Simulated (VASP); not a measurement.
A run of VASP 6.6.1:

File INCAR:

```
SYSTEM = CsPbCl3
PREC     = Accurate       ! precision mode
ENCUT    = 520            ! plane-wave cutoff, eV
EDIFF    = 1E-6           ! SCF threshold, eV
ISMEAR   = 0              ! smearing method
SIGMA    = 0.01           ! smearing width, eV
LREAL    = .False.        ! projectors in reciprocal space
LASPH    = .True.         ! aspherical terms in the spheres
NELM     = 60             ! most SCF steps
ALGO     = Normal         ! electronic algorithm
ISIF     = 2              ! what is computed and relaxed
LWAVE    = .False.        ! write WAVECAR
LCHARG   = .False.        ! write CHGCAR
GGA      = PE             ! functional
NBANDS   = 30             ! bands
```

File KPOINTS:

```
Automatic mesh
0
Gamma
  4 4 4
  0 0 0
```

The input POSCAR:

```
CsPbCl3
1.0
    5.7402598397      0.0000000000      0.0000000000
    0.0000000000      5.7402598397      0.0000000000
    0.0000000000      0.0000000000      5.7402598397
Cs Pb Cl
1 1 3
Direct
    0.0000000000      0.0000000000      0.0000000000
    0.5000000000      0.5000000000      0.5000000000
    0.5000000000      0.5000000000      0.0000000000
    0.0000000000      0.5000000000      0.5000000000
    0.5000000000      0.0000000000      0.5000000000
```

Potentials or basis: VASP PAW PBE potentials, release 64 (Cs_sv, Pb_d, Cl).

The run is started by

```bash
$ cat potpaw_PBE.64/Cs_sv/POTCAR potpaw_PBE.64/Pb_d/POTCAR potpaw_PBE.64/Cl/POTCAR > POTCAR
$ mpirun -np 1 vasp_std > vasp.out
```

Hardware: 1 thread of Intel(R) Xeon(R) Platinum 8488C (Sapphire Rapids), with other jobs on the host.

Q: Estimate the wall time of this run.

A: It took 56 s on 1 thread of Intel(R) Xeon(R) Platinum 8488C (Sapphire Rapids) (shared host), peak memory 0.33 GiB. Counts: scf iterations 13, k points 10.
